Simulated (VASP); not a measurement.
Input of a VASP 6.6.1 run:

INCAR

```
SYSTEM = BaCdCl4
PREC     = Accurate       ! precision mode
ENCUT    = 500            ! plane-wave cutoff, eV
EDIFF    = 1E-6           ! SCF threshold, eV
ISMEAR   = 0              ! smearing method
SIGMA    = 0.15           ! smearing width, eV
LREAL    = .FALSE.        ! projectors in reciprocal space
LASPH    = .TRUE.         ! aspherical terms in the spheres
NELM     = 120            ! most SCF steps
ALGO     = Normal         ! electronic algorithm
ISIF     = 2              ! what is computed and relaxed
LWAVE    = .FALSE.        ! write WAVECAR
LCHARG   = .FALSE.        ! write CHGCAR
GGA      = PE             ! functional
NBANDS   = 34             ! bands
GGA_COMPAT= .FALSE.
```

KPOINTS

```
Automatic mesh
0
G
  2 2 3
  0 0 0
```

File POSCAR:

```
BaCdCl4
1.0
    7.1658062196     -0.0000000032      0.0000000000
   -3.5829031071      6.2057702264      0.0000000000
    0.0000000000      0.0000000000      5.4696536229
Ba Cd Cl
1 1 4
Direct
    0.0000000000      0.0000000000      0.0000000000
    0.3333333333      0.6666666667      0.5000000000
    0.3333333333      0.6666666667      0.0000000000
    0.5250743887      0.4749256113      0.5000000000
    0.5250743887      0.0501487774      0.5000000000
    0.9498512226      0.4749256113      0.5000000000
```

Potentials or basis: VASP PAW PBE potentials, release 64 (Ba_sv, Cd, Cl).

Run with:

```bash
$ cat potpaw_PBE.64/Ba_sv/POTCAR potpaw_PBE.64/Cd/POTCAR potpaw_PBE.64/Cl/POTCAR > POTCAR
$ mpirun -np 1 vasp_std > vasp.out
```

(1) What does it give for the largest force?

(2) What does it give for the band gap on the k mesh?

(3) Predict the pressure.

Answers

(1) 0.029 eV/Å.

(2) 1.39 eV.

(3) 0.4 GPa.

Caveat: the k points lie up to 0.51 Å⁻¹ apart; spin-orbit coupling is left out, which moves the levels of the heavy elements.

Cost: the PBE single point behind this (6 atoms in its input) took 42 s on one MPI rank of Intel Xeon 8481C. The host was shared, so the time is rough.
